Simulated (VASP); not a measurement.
# Au (P6_3/mmc) in VASP: notebook

Runs on Au. Level: PBEsol. Tasks: single point.

Program: VASP 6.6.1. These are calculated values, not measurements. Logs are shortened: lines on timing, memory, paths and dates and some standing lists are left out, and cuts for length are marked.

**1. The cell of the first run**

It takes space group P6_3/mmc (No. 194, hexagonal). The conventional cell has a = 2.827 Å, b = 2.827 Å, c = 4.758 Å, α = 90.00°, β = 90.00°, γ = 120.00°. Au (site symmetry -6m2) has 12 Au at 2.83 to 2.89 Å within 3.7 Å.

This isn't the form of Au at room conditions, which is fcc.

**2. Single point, PBEsol (strain -0.025 along x and y, -0.025 along z)**

File INCAR:

```
SYSTEM = Au
ALGO = Normal
EDIFF = 1E-6
ENCUT = 520
GGA = PS
ISIF = 2
ISMEAR = 0
LASPH = .True.
LCHARG = .True.
LELF = .True.
LREAL = .False.
LVHAR = .True.
LWAVE = .False.
NBANDS = 18
NELM = 60
PREC = Accurate
SIGMA = 0.15
```

File KPOINTS:

```
k-points
0
Gamma
  18 18 10
  0 0 0
```

File POSCAR:

```
Au
1.0
    2.8274984502      0.0000000000      0.0000000000
   -1.4137492251      2.4486854870      0.0000000000
    0.0000000000      0.0000000000      4.7580000000
Au
2
Direct
    0.3333333333      0.6666666667      0.7500000000
    0.6666666667      0.3333333333      0.2500000000
```

Potentials or basis: VASP PAW PBE potentials, release 64 (Au).

Run with:

```bash
cat potpaw_PBE.64/Au/POTCAR > POTCAR
mpirun -np 1 vasp_std > vasp.out
```

OUTCAR:

```text
SYSTEM = Au
   EDIFF = 1E-6
   ENCUT = 520
   GGA = PS
   ISIF = 2
   ISMEAR = 0
   LASPH = .True.
   LREAL = .False.
   NELM = 60
   PREC = Accurate

 ion  position               nearest neighbor table
   1  0.333  0.667  0.750-   2 2.89   2 2.89   2 2.89   2 2.89   2 2.89   2 2.89
   2  0.667  0.333  0.250-   1 2.89   1 2.89   1 2.89   1 2.89   1 2.89   1 2.89

  LATTYP: Found a hexagonal cell.
 ALAT       =     2.8274984502
 C/A-ratio  =     1.6827595430

  Lattice vectors:

 A1 = (   2.8274984502,   0.0000000000,   0.0000000000)
 A2 = (  -1.4137492251,   2.4486854870,   0.0000000000)
 A3 = (   0.0000000000,   0.0000000000,   4.7580000000)

Analysis of symmetry for initial positions (statically):
=====================================================================
 Subroutine PRICEL returns:
 Original cell was already a primitive cell.

 Routine SETGRP: Setting up the symmetry group for a
 hexagonal supercell.

 Subroutine GETGRP returns: Found 24 space group operations
 (whereof 12 operations were pure point group operations)
 out of a pool of 24 trial point group operations.

The static configuration has the point symmetry D_3d.
 The point group associated with its full space group is D_6h.

Analysis of symmetry for dynamics (positions and initial velocities):
=====================================================================
 Subroutine PRICEL returns:
 Original cell was already a primitive cell.

 Routine SETGRP: Setting up the symmetry group for a
 hexagonal supercell.

 Subroutine GETGRP returns: Found 24 space group operations
 (whereof 12 operations were pure point group operations)
 out of a pool of 24 trial point group operations.

The dynamic configuration has the point symmetry D_3d.
 The point group associated with its full space group is D_6h.

 Subroutine INISYM returns: Found 24 space group operations
 (whereof 12 operations are pure point group operations),
 and found     1 'primitive' translations

----------------------------------------------------------------------------------------

                                     Primitive cell

  volume of cell :      32.9427

  direct lattice vectors                    reciprocal lattice vectors
     2.827498450  0.000000000  0.000000000     0.353669513  0.204191189  0.000000000
    -1.413749225  2.448685487  0.000000000     0.000000000  0.408382377  0.000000000
     0.000000000  0.000000000  4.758000000     0.000000000  0.000000000  0.210172341

  length of vectors
     2.827498450  2.827498450  4.758000000     0.408382377  0.408382377  0.210172341

  position of ions in fractional coordinates (direct lattice)
     0.333333333  0.666666667  0.750000000
     0.666666667  0.333333333  0.250000000

  ion indices of the primitive-cell ions
   primitive index   ion index
                 1           1
                 2           2

----------------------------------------------------------------------------------------

 KPOINTS: k-points

Automatic generation of k-mesh.
 Grid dimensions read from file:
 generate k-points for:   18   18   10

 Generating k-lattice:

  Cartesian coordinates                     Fractional coordinates (reciprocal lattice)
     0.019648306  0.011343955  0.000000000     0.055555556  0.000000000  0.000000000
     0.000000000  0.022687910  0.000000000     0.000000000  0.055555556  0.000000000
     0.000000000  0.000000000  0.021017234     0.000000000  0.000000000  0.100000000

  Length of vectors
     0.022687910  0.022687910  0.021017234

  Shift w.r.t. Gamma in fractional coordinates (k-lattice)
     0.000000000  0.000000000  0.000000000

 Subroutine IBZKPT returns following result:
 ===========================================

 Found    222 irreducible k-points:

 Following reciprocal coordinates:
            Coordinates               Weight
  0.000000  0.000000  0.000000      1.000000
  0.055556  0.000000  0.000000      6.000000
  0.111111  0.000000  0.000000      6.000000
  0.166667 -0.000000  0.000000      6.000000
  0.222222  0.000000  0.000000      6.000000
  0.277778  0.000000  0.000000      6.000000
[... 16 lines left out ...]
  0.333333  0.111111  0.000000     12.000000
  0.388889  0.111111  0.000000     12.000000
 [... further k-points ...]
   k-points           NKPTS =    222   k-points in BZ     NKDIM =    222   number of bands    NBANDS=     18
   number of dos      NEDOS =    301   number of ions     NIONS =      2
   total plane-waves  NPLWV =  20736
   dimension x,y,z NGX =    24 NGY =   24 NGZ =   36
   dimension x,y,z NGXF=    48 NGYF=   48 NGZF=   72
   ions per type =               2
   NGX,Y,Z   is equivalent  to a cutoff of  14.11, 14.11, 12.58 a.u.
   NGXF,Y,Z  is equivalent  to a cutoff of  28.22, 28.22, 25.16 a.u.
 SYSTEM =  Au
   PREC   = accura    normal or accurate (medium, high low for compatibility)
   ISTART =      0    job   : 0-new  1-cont  2-samecut
   ICHARG =      2    charge: 1-file 2-atom 10-const
   ISPIN  =      1    spin polarized calculation?
   LNONCOLLINEAR =      F non collinear calculations
   LSORBIT =      F    spin-orbit coupling
   LASPH  =      T    aspherical Exc in radial PAW
   ENCUT  =  520.0 eV  38.22 Ry    6.18 a.u.   5.26  5.26  8.85*2*pi/ulx,y,z
   NELM   =     60;   NELMIN=  2; NELMDL= -5     # of ELM steps
   EDIFF  = 0.1E-05   stopping-criterion for ELM
   LREAL  =      F    real-space projection
   EDIFFG = 0.1E-04   stopping-criterion for IOM
   NSW    =      0    number of steps for IOM
   IBRION =     -1    ionic relax: 0-MD 1-quasi-New 2-CG
   NFREE  =      0    steps in history (QN), initial steepest desc. (CG)
   ISIF   =      2    stress and relaxation
   ISYM   =      2    0-nonsym 1-usesym 2-fastsym
   POTIM  = 0.5000    time-step for ionic-motion
   TEBEG  =    0.0;   TEEND  =   0.0 temperature during run
   PSTRESS=    0.0 pullay stress
   NELECT =      22.0000    total number of electrons
   NUPDOWN=      -1.0000    fix difference up-down
   EMIN   =  10.00;   EMAX   =-10.00  energy-range for DOS
   EFERMI =   0.00;   METHOD = LEGACY
   ISMEAR =     0;   SIGMA  =   0.15  broadening in eV -4-tet -1-fermi 0-gaus
   EFERMI_NEDOS =   21; number of points for ismear=-14 and -15
   IALGO  =     38    algorithm
   IMIX   =      4    mixing-type and parameters
     AMIX     =   0.40;   BMIX     =  1.00
     AMIX_MAG =   1.60;   BMIX_MAG =  1.00
  volume/ion in A,a.u.               =      16.47       111.15
  Fermi-wavevector in a.u.,A,eV,Ry     =   1.430965  2.704132 27.860131  2.047662
  Thomas-Fermi vector in A             =   2.550753
   LORBIT       =      0    0 simple, 1 ext, 2 COOP (PROOUT), +10 PAW based schemes
   GGA     = PS    functional components
   LHFCALC =     F    Hartree Fock is set to
   AEXX    =    0.0000 exact exchange contribution
   IVDW    =     0    specifies the selected vdW correction
   LEPSILON=     F    determine dielectric tensor
   LRPA    =     F    only Hartree local field effects (RPA)
 non-spin polarized calculation
 Gauss-broadening in eV      SIGMA  =   0.15
  energy-cutoff  :      520.00
  volume of cell :       32.94
 maximum number of plane-waves:       898
 NGX is ok and might be reduce to    24

 number of electron      22.0000000 magnetization

 Free energy of the ion-electron system (eV)
  ---------------------------------------------------
  ext. energy  EPLUGINS =         0.00000000
  ---------------------------------------------------
  free energy    TOTEN  =        -7.81208941 eV

  energy without entropy =       -7.80194934  energy(sigma->0) =       -7.80701938

 E-fermi :   9.8237     XC(G=0): -13.0873

 val. band max:        9.8021536050   @ k =   0.4444   0.0556   0.2000
 cond. band min:       9.8338185410   @ k =   0.1667   0.0556   0.2000
 fundamental gap:      0.0316649360
 Fermi energy:         9.8237130316

 k-point     1 :       0.0000    0.0000    0.0000
  band No.  band energies     occupation
      1      -0.4332      2.00000
      2       2.1009      2.00000
      3       4.7799      2.00000
      4       5.0900      2.00000
      5       5.0900      2.00000
      6       5.4226      2.00000
[... 10 lines left out ...]
     17      28.7259      0.00000
     18      28.7259      0.00000

 k-point     2 :       0.0556    0.0000    0.0000
  band No.  band energies     occupation
      1      -0.3313      2.00000
      2       2.1872      2.00000
      3       4.7460      2.00000
      4       5.1150      2.00000
      5       5.1600      2.00000
      6       5.3830      2.00000
[... 10 lines left out ...]
     17      28.1434      0.00000
     18      28.1533      0.00000

 k-point     3 :       0.1111    0.0000    0.0000
  band No.  band energies     occupation
      1      -0.0324      2.00000
      2       2.4300      2.00000
      3       4.6333      2.00000
      4       5.1765      2.00000
      5       5.3236      2.00000
      6       5.3663      2.00000
[... 10 lines left out ...]
     17      26.9814      0.00000
     18      27.9436      0.00000

 k-point     4 :       0.1667   -0.0000    0.0000
  band No.  band energies     occupation
      1       0.4409      2.00000
      2       2.7673      2.00000
      3       4.4926      2.00000
      4       5.0642      2.00000
      5       5.2519      2.00000
      6       5.5151      2.00000
[... 375 lines left out ...]
      4       4.6024      2.00000
      5       5.0698      2.00000
      6       5.1644      2.00000
[... 10 lines left out ...]
     17      23.8665      0.00000
     18      25.7057      0.00000

 k-point    23 :       0.3333    0.1111    0.0000
  band No.  band energies     occupation
      1       2.8075      2.00000
      2       3.0772      2.00000
      3       3.4795      2.00000
      4       4.9956      2.00000
      5       5.0159      2.00000
      6       5.4309      2.00000
[... 10 lines left out ...]
     17      22.9827      0.00000
     18      25.0207      0.00000

 k-point    24 :       0.3889    0.1111    0.0000
  band No.  band energies     occupation
      1       2.9160      2.00000
      2       2.9760      2.00000
      3       3.3171      2.00000
      4       5.0142      2.00000
      5       5.3009      2.00000
      6       5.3848      2.00000
[... 10 lines left out ...]
     17      22.2042      0.00000
     18      24.6039      0.00000

 [... further k-points ...]
[... 5 lines left out ...]
  --------------------------------------------------------------------------------------
  -------------------------------------------------------------------------------------
  Total        1.2899135      1.2899135      1.1383653      0.0000000      0.0000000      0.0000000
  in kB       62.7352107     62.7352107     55.3646327      0.0000000      0.0000000      0.0000000
  external PRESSURE =      60.2783514 kB  Pullay stress =       0.0000000 kB

 VOLUME and BASIS-vectors are now :
 -----------------------------------------------------------------------------
  energy-cutoff  :      520.00
  volume of cell :       32.94
      direct lattice vectors                 reciprocal lattice vectors
     2.827498450  0.000000000  0.000000000     0.353669513  0.204191189  0.000000000
    -1.413749225  2.448685487  0.000000000     0.000000000  0.408382377  0.000000000
     0.000000000  0.000000000  4.758000000     0.000000000  0.000000000  0.210172341

 POSITION                                       TOTAL-FORCE (eV/Angst)
 -----------------------------------------------------------------------------------
     -0.00000      1.63246      3.56850         0.000000     -0.000000      0.000000
      1.41375      0.81623      1.18950        -0.000000      0.000000      0.000000
 -----------------------------------------------------------------------------------
    total drift:                               -0.000000      0.000000     -0.000000

  FREE ENERGIE OF THE ION-ELECTRON SYSTEM (eV)
  ---------------------------------------------------
  free  energy   TOTEN  =        -7.8120894146 eV

  energy  without entropy=       -7.8019493366  energy(sigma->0) =       -7.80701938
```

It took 94 s on 1 thread of AMD EPYC 7R13 (Zen 3), shared host; peak memory 0.2 GiB.

Results:

```
Free energy            : -7.8121 eV
Pressure               : 6.0 GPa
Band gap on the k mesh : zero (bands 11 and 12 overlap by 7.18 eV)
```

Stress tensor (GPa, compression positive):
```
6.27 0.00 0.00
0.00 6.27 0.00
0.00 0.00 5.54
```

Levels at points of the mesh, in eV from the Fermi level:
| k point | band 7 | band 8 | band 9 | band 10 | band 11 | band 12 | band 13 | band 14 | band 15 | band 16 |
| --- | --- | --- | --- | --- | --- | --- | --- | --- | --- | --- |
| (0.00, 0.00, 0.00) | -4.40 | -3.64 | -3.64 | -2.19 | -2.19 | -1.37 | 2.84 | 14.57 | 15.69 | 16.82 |
| (0.50, 0.00, 0.00) | -3.88 | -1.94 | -1.84 | -1.64 | 0.39 | 1.69 | 5.83 | 7.39 | 7.61 | 10.45 |
| (0.00, 0.00, 0.50) | -4.77 | -4.77 | -2.68 | -2.68 | -2.68 | -2.68 | 10.81 | 10.81 | 14.90 | 14.90 |
| (0.50, 0.00, 0.50) | -2.48 | -2.48 | -1.72 | -1.72 | 0.36 | 0.36 | 4.19 | 4.19 | 13.34 | 13.34 |

Caveat: the cell differs from its parent crystal (strain -0.025 along x and y, -0.025 along z); the cell stands under pressure; the PAW data sets were made with another functional, which shifts forces and pressure a little; spin-orbit coupling is left out, which moves the levels of the heavy elements.

**3. Single point, PBEsol (strain -0.050 along x and y, +0.050 along z)**

File INCAR:

```
SYSTEM = Au
ALGO = Fast ; EDIFF = 1E-6
ENCUT = 520 ; GGA = PS
ISIF = 2 ; ISMEAR = 0
LASPH = .TRUE. ; LCHARG = .TRUE.
LELF = .TRUE. ; LREAL = .FALSE.
LVHAR = .TRUE. ; LWAVE = .FALSE.
NBANDS = 18 ; NELM = 60
PREC = Accurate ; SIGMA = 0.15
```

File KPOINTS:

```
k-points
0
G
  18 18 10
  0 0 0
```

File POSCAR:

```
Au
1.0
    2.7549984899      0.0000000000      0.0000000000
   -1.3774992450      2.3858986797      0.0000000000
    0.0000000000      0.0000000000      5.1240000000
Au
2
Direct
    0.3333333333      0.6666666667      0.7500000000
    0.6666666667      0.3333333333      0.2500000000
```

Potentials or basis: VASP PAW PBE potentials, release 64 (Au).

Run with:

```bash
cat potpaw_PBE.64/Au/POTCAR > POTCAR
mpirun -np 1 vasp_std > vasp.out
```

OUTCAR:

```text
SYSTEM = Au
   EDIFF = 1E-6
   ENCUT = 520
   GGA = PS
   ISIF = 2
   ISMEAR = 0
   LASPH = .TRUE.
   LREAL = .FALSE.
   NELM = 60
   PREC = Accurate

 ion  position               nearest neighbor table
   1  0.333  0.667  0.750-   2 3.02   2 3.02   2 3.02   2 3.02   2 3.02   2 3.02
   2  0.667  0.333  0.250-   1 3.02   1 3.02   1 3.02   1 3.02   1 3.02   1 3.02

  LATTYP: Found a hexagonal cell.
 ALAT       =     2.7549984899
 C/A-ratio  =     1.8598921265

  Lattice vectors:
[... 694 lines left out ...]

------------------------ aborting loop because EDIFF is reached ----------------------------------------

  FORCE on cell =-STRESS in cart. coord.  units (eV):
  Direction    XX          YY          ZZ          XY          YZ          ZX
  --------------------------------------------------------------------------------------
  -------------------------------------------------------------------------------------
  Total        1.9184693      1.9184693     -0.6534079     -0.0000000     -0.0000000      0.0000000
  in kB       91.2605210     91.2605210    -31.0822506     -0.0000000     -0.0000000      0.0000000
  external PRESSURE =      50.4795971 kB  Pullay stress =       0.0000000 kB

 VOLUME and BASIS-vectors are now :
 -----------------------------------------------------------------------------
  energy-cutoff  :      520.00
  volume of cell :       33.68
      direct lattice vectors                 reciprocal lattice vectors
     2.754998490  0.000000000  0.000000000     0.362976605  0.209564641  0.000000000
    -1.377499245  2.385898680  0.000000000     0.000000000  0.419129282  0.000000000
     0.000000000  0.000000000  5.124000000     0.000000000  0.000000000  0.195160031

 POSITION                                       TOTAL-FORCE (eV/Angst)
 -----------------------------------------------------------------------------------
     -0.00000      1.59060      3.84300        -0.000000      0.000000      0.000000
      1.37750      0.79530      1.28100         0.000000     -0.000000      0.000000
 -----------------------------------------------------------------------------------
    total drift:                                0.000000     -0.000000      0.000000

  FREE ENERGIE OF THE ION-ELECTRON SYSTEM (eV)
  ---------------------------------------------------
  free  energy   TOTEN  =        -7.7515099703 eV

  energy  without entropy=       -7.7479014670  energy(sigma->0) =       -7.74970572
```

Run time: 90 s. Hardware: 1 thread of AMD EPYC 7R13 (Zen 3), shared host; peak memory 0.19 GiB.

Results:

| Item | Value |
| --- | --- |
| Free energy | -7.7515 eV |
| Pressure | 5.0 GPa |
| Band gap on the k mesh | zero (bands 11 and 12 overlap by 7.18 eV) |

Caveat: the cell differs from its parent crystal (strain -0.050 along x and y, +0.050 along z); the stress differs along the axes, from -3 to 9 GPa; the PAW data sets were made with another functional, which shifts forces and pressure a little; spin-orbit coupling is left out, which moves the levels of the heavy elements.

The gap in the log of VASP goes by the Fermi energy; the results here count the filled bands.